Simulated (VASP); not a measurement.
# CdS (P6_3mc) in VASP: further runs

The runs below take CdS through single point, with r2SCAN.

Program: VASP 6.6.1. These are calculated values, not measurements. Logs are shortened: lines on timing, memory, paths and dates and some standing lists are left out, and cuts for length are marked.

### Step 1. The cell of the first run

It takes space group P6_3mc (No. 186, hexagonal). The conventional cell has a = 4.079 Å, b = 4.079 Å, c = 6.627 Å, α = 90.00°, β = 90.00°, γ = 120.00°. Within 3.3 Å of Cd (site symmetry 3m) lie 4 S at 2.49 to 2.50 Å. S (site symmetry 3m) has 4 Cd at 2.49 to 2.50 Å within 3.3 Å.

### Step 2. Single point, r2SCAN (23.88 Å³/atom)

POSCAR

```
CdS
1.0
    4.0791767118      0.0000000000      0.0000000000
   -2.0395883559      3.5326706590      0.0000000000
    0.0000000000      0.0000000000      6.6272495582
Cd S
2 2
Direct
    0.3333333333      0.6666666667     -0.0009748770
    0.6666666667      0.3333333333      0.4990251230
    0.3333333333      0.6666666667      0.3759748770
    0.6666666667      0.3333333333      0.8759748770
```

INCAR.step1

```
ALGO = Normal ; EDIFF = 1E-5
ENCUT = 700 ; GGA = PE
GGA_COMPAT = False ; ISMEAR = 0
LASPH = True ; LCHARG = False
LREAL = False ; LWAVE = True
NBANDS = 34 ; NELM = 120
PREC = Accurate ; SIGMA = 0.02
```

INCAR.step2

```
ALGO = Normal ; EDIFF = 1E-6
ENCUT = 700 ; GGA_COMPAT = False
ISIF = 2 ; ISMEAR = 0
ISTART = 1 ; LASPH = True
LCHARG = False ; LMIXTAU = True
LREAL = False ; LWAVE = False
METAGGA = R2SCAN ; NBANDS = 34
NELM = 120 ; PREC = Accurate
SIGMA = 0.02
```

KPOINTS

```
k-points
0
Gamma
  6 6 4
```

Potentials or basis: VASP PAW PBE potentials, release 64 (Cd_sv_GW, S).

Run with:

```sh
$ cat potpaw_PBE.64/Cd_sv_GW/POTCAR potpaw_PBE.64/S/POTCAR > POTCAR
$ cp INCAR.step1 INCAR
$ mpirun -np 1 vasp_std > vasp.out
$ cp INCAR.step2 INCAR
$ mpirun -np 1 vasp_std > vasp.out
```

OUTCAR:

```text
EDIFF = 1E-6
   ENCUT = 700
   ISIF = 2
   ISMEAR = 0
   ISTART = 1
   LASPH = True
   LREAL = False
   METAGGA = R2SCAN
   NELM = 120
   PREC = Accurate

 ion  position               nearest neighbor table
   1  0.333  0.667  0.999-   4 2.49   4 2.49   4 2.49   3 2.50
   2  0.667  0.333  0.499-   3 2.49   3 2.49   3 2.49   4 2.50
   3  0.333  0.667  0.376-   2 2.49   2 2.49   2 2.49   1 2.50
   4  0.667  0.333  0.876-   1 2.49   1 2.49   1 2.49   2 2.50

  LATTYP: Found a hexagonal cell.
 ALAT       =     4.0791767118
 C/A-ratio  =     1.6246537050

  Lattice vectors:

 A1 = (   4.0791767118,   0.0000000000,   0.0000000000)
 A2 = (  -2.0395883559,   3.5326706590,   0.0000000000)
 A3 = (   0.0000000000,   0.0000000000,   6.6272495582)

Analysis of symmetry for initial positions (statically):
=====================================================================
 Subroutine PRICEL returns:
 Original cell was already a primitive cell.

 Routine SETGRP: Setting up the symmetry group for a
 hexagonal supercell.

 Subroutine GETGRP returns: Found 12 space group operations
 (whereof  6 operations were pure point group operations)
 out of a pool of 24 trial point group operations.

The static configuration has the point symmetry C_3v.
 The point group associated with its full space group is C_6v.

Analysis of symmetry for dynamics (positions and initial velocities):
=====================================================================
 Subroutine PRICEL returns:
 Original cell was already a primitive cell.

 Routine SETGRP: Setting up the symmetry group for a
 hexagonal supercell.

 Subroutine GETGRP returns: Found 12 space group operations
 (whereof  6 operations were pure point group operations)
 out of a pool of 24 trial point group operations.

The dynamic configuration has the point symmetry C_3v.
 The point group associated with its full space group is C_6v.

 Subroutine INISYM returns: Found 12 space group operations
 (whereof  6 operations are pure point group operations),
 and found     1 'primitive' translations

----------------------------------------------------------------------------------------

                                     Primitive cell

  volume of cell :      95.5012

[... 84 lines left out ...]
   LSORBIT =      F    spin-orbit coupling
   LASPH  =      T    aspherical Exc in radial PAW
   ENCUT  =  700.0 eV  51.45 Ry    7.17 a.u.   8.80  8.80 14.30*2*pi/ulx,y,z
   NELM   =    120;   NELMIN=  2; NELMDL=  0     # of ELM steps
   EDIFF  = 0.1E-05   stopping-criterion for ELM
   LREAL  =      F    real-space projection
   EDIFFG = 0.1E-04   stopping-criterion for IOM
   NSW    =      0    number of steps for IOM
   IBRION =     -1    ionic relax: 0-MD 1-quasi-New 2-CG
   NFREE  =      0    steps in history (QN), initial steepest desc. (CG)
   ISIF   =      2    stress and relaxation
   ISYM   =      2    0-nonsym 1-usesym 2-fastsym
   POTIM  = 0.5000    time-step for ionic-motion
   TEBEG  =    0.0;   TEEND  =   0.0 temperature during run
   PSTRESS=    0.0 pullay stress
   NELECT =      52.0000    total number of electrons
   NUPDOWN=      -1.0000    fix difference up-down
   EMIN   =  10.00;   EMAX   =-10.00  energy-range for DOS
   EFERMI =   0.00;   METHOD = LEGACY
   ISMEAR =     0;   SIGMA  =   0.02  broadening in eV -4-tet -1-fermi 0-gaus
   EFERMI_NEDOS =   21; number of points for ismear=-14 and -15
   IALGO  =     38    algorithm
   IMIX   =      4    mixing-type and parameters
     AMIX     =   0.40;   BMIX     =  1.00
     AMIX_MAG =   1.60;   BMIX_MAG =  1.00
  volume/ion in A,a.u.               =      23.88       161.12
  Fermi-wavevector in a.u.,A,eV,Ry     =   1.336820  2.526224 24.314806  1.787088
  Thomas-Fermi vector in A             =   2.465417
   LORBIT       =      0    0 simple, 1 ext, 2 COOP (PROOUT), +10 PAW based schemes
   METAGGA = R2SCAN    functional components
   LHFCALC =     F    Hartree Fock is set to
   AEXX    =    0.0000 exact exchange contribution
   IVDW    =     0    specifies the selected vdW correction
   LEPSILON=     F    determine dielectric tensor
   LRPA    =     F    only Hartree local field effects (RPA)
 non-spin polarized calculation
 Gauss-broadening in eV      SIGMA  =   0.02
  energy-cutoff  :      700.00
  volume of cell :       95.50
 maximum number of plane-waves:      4044
 NGX is ok and might be reduce to    36

 number of electron      52.0000013 magnetization

 Free energy of the ion-electron system (eV)
  ---------------------------------------------------
  ext. energy  EPLUGINS =         0.00000000
  ---------------------------------------------------
  free energy    TOTEN  =       -59.43465556 eV

  energy without entropy =      -59.43465556  energy(sigma->0) =      -59.43465556

 E-fermi :   3.1089     XC(G=0): -10.0428

 val. band max:        2.9768712812   @ k =   0.0000   0.0000   0.0000
 cond. band min:       4.7589492552   @ k =   0.0000   0.0000   0.0000
 fundamental gap:      1.7820779740
 Fermi energy:         3.1089381510

 k-point     1 :       0.0000    0.0000    0.0000
  band No.  band energies     occupation
      1    -101.2054      2.00000
      2    -101.2054      2.00000
      3     -61.3662      2.00000
      4     -61.3656      2.00000
      5     -61.3656      2.00000
      6     -61.3655      2.00000
[... 766 lines left out ...]
     33      12.7590      0.00000
     34      12.7590      0.00000

------------------------ aborting loop because EDIFF is reached ----------------------------------------

  FORCE on cell =-STRESS in cart. coord.  units (eV):
  Direction    XX          YY          ZZ          XY          YZ          ZX
  --------------------------------------------------------------------------------------
  -------------------------------------------------------------------------------------
  Total        2.4663673      2.4663673      2.4655707      0.0000000      0.0000000     -0.0000000
  in kB       41.3770323     41.3770323     41.3636681      0.0000000      0.0000000     -0.0000000
  external PRESSURE =      41.3725776 kB  Pullay stress =       0.0000000 kB

 VOLUME and BASIS-vectors are now :
 -----------------------------------------------------------------------------
  energy-cutoff  :      700.00
  volume of cell :       95.50
      direct lattice vectors                 reciprocal lattice vectors
     4.079176712  0.000000000  0.000000000     0.245147507  0.141535979  0.000000000
    -2.039588356  3.532670659  0.000000000     0.000000000  0.283071958  0.000000000
     0.000000000  0.000000000  6.627249558     0.000000000  0.000000000  0.150892160

 POSITION                                       TOTAL-FORCE (eV/Angst)
 -----------------------------------------------------------------------------------
     -0.00000      2.35511      6.62079        -0.000000      0.000000      0.003955
      2.03959      1.17756      3.30716         0.000000      0.000000      0.003955
     -0.00000      2.35511      2.49168        -0.000000     -0.000000     -0.003955
      2.03959      1.17756      5.80530        -0.000000      0.000000     -0.003955
 -----------------------------------------------------------------------------------
    total drift:                               -0.000001      0.000000      0.000990

  FREE ENERGIE OF THE ION-ELECTRON SYSTEM (eV)
  ---------------------------------------------------
  free  energy   TOTEN  =       -59.4346555622 eV

  energy  without entropy=      -59.4346555622  energy(sigma->0) =      -59.43465556
```

OUTCAR.step1:

```text
EDIFF = 1E-5
   ENCUT = 700
   GGA = PE
   ISMEAR = 0
[... 1003 lines left out ...]
     -0.00000      2.35511      6.62079         0.000000     -0.000000      0.005510
      2.03959      1.17756      3.30716        -0.000000      0.000000      0.005510
     -0.00000      2.35511      2.49168         0.000000      0.000000     -0.005510
      2.03959      1.17756      5.80530         0.000000      0.000000     -0.005510
 -----------------------------------------------------------------------------------
    total drift:                               -0.000001      0.000000     -0.000176

  FREE ENERGIE OF THE ION-ELECTRON SYSTEM (eV)
  ---------------------------------------------------
  free  energy   TOTEN  =       -12.3082527580 eV

  energy  without entropy=      -12.3082527580  energy(sigma->0) =      -12.30825276
```

It took 4.5 min on 1 thread of AMD EPYC 9R45 (Zen 5), shared host; peak memory 0.32 GiB.

Results:

| Quantity | Value |
| --- | --- |
| Free energy | -59.4347 eV |
| Pressure | 4.1 GPa |
| Largest force | 0.004 eV/Å |
| Band gap on the k mesh | 1.78 eV |

Forces on the atoms (eV/Å):
```
Cd   0.000  0.000  0.004
Cd   0.000  0.000  0.004
S    0.000  0.000 -0.004
S    0.000  0.000 -0.004
```

Caveat: the cell stands under pressure; the PAW data sets were made with another functional, which shifts forces and pressure a little.

### Step 3. Single point, r2SCAN (24.64 Å³/atom)

This run uses another cell than the first one, of 24.64 Å³/atom.

POSCAR

```
CdS
1.0
    4.1221185697      0.0000000000      0.0000000000
   -2.0610592849      3.5698593988      0.0000000000
    0.0000000000      0.0000000000      6.6970152067
Cd S
2 2
Direct
    0.3333333333      0.6666666667     -0.0009748770
    0.6666666667      0.3333333333      0.4990251230
    0.3333333333      0.6666666667      0.3759748770
    0.6666666667      0.3333333333      0.8759748770
```

INCAR.step1

```
PREC = Accurate
ENCUT = 700
ISMEAR = 0
SIGMA = 0.02
LREAL = F
LASPH = T
NELM = 120
NBANDS = 34
GGA = PE
ALGO = Normal
EDIFF = 1E-5
LWAVE = T
LCHARG = F
GGA_COMPAT = F
```

INCAR.step2

```
PREC = Accurate
ENCUT = 700
EDIFF = 1E-6
ISMEAR = 0
SIGMA = 0.02
LREAL = F
LASPH = T
NELM = 120
ALGO = Normal
ISIF = 2
LWAVE = F
LCHARG = F
METAGGA = R2SCAN
LMIXTAU = T
NBANDS = 34
ISTART = 1
GGA_COMPAT = F
```

KPOINTS

```
Automatic mesh
0
Gamma
  6 6 4
```

Potentials or basis: VASP PAW PBE potentials, release 64 (Cd_sv_GW, S).

Run with:

```sh
$ cat potpaw_PBE.64/Cd_sv_GW/POTCAR potpaw_PBE.64/S/POTCAR > POTCAR
$ cp INCAR.step1 INCAR
$ mpirun -np 1 vasp_std > vasp.out
$ cp INCAR.step2 INCAR
$ mpirun -np 1 vasp_std > vasp.out
```

Wall time 8.1 min (1 thread of Intel Xeon Platinum 8259CL at 2.50GHz (Skylake/Cascade Lake), shared host); peak memory 0.36 GiB.

The run converged. Its results:

| Property | Result |
| --- | --- |
| Free energy | -59.4919 eV |
| Pressure | 1.8 GPa |
| Band gap on the k mesh | 1.71 eV |

Levels at points of the mesh, in eV from the valence-band top:
```csv
k point,band 22,band 23,band 24,band 25,band 26,band 27,band 28,band 29,band 30,band 31
"(0.00, 0.00, 0.00)",-0.78,-0.78,-0.04,0.00,0.00,1.71,3.27,7.00,7.00,7.34
"(0.50, 0.00, 0.00)",-3.57,-2.72,-1.95,-1.33,-0.78,4.22,4.27,5.43,6.95,7.53
"(0.00, 0.00, 0.50)",-2.47,-0.40,-0.40,-0.40,-0.40,3.34,3.34,6.65,6.65,7.34
"(0.50, 0.00, 0.50)",-4.22,-1.40,-1.40,-1.37,-1.37,3.90,3.90,5.83,5.83,8.42
```

Caveat: the PAW data sets were made with another functional, which shifts forces and pressure a little.
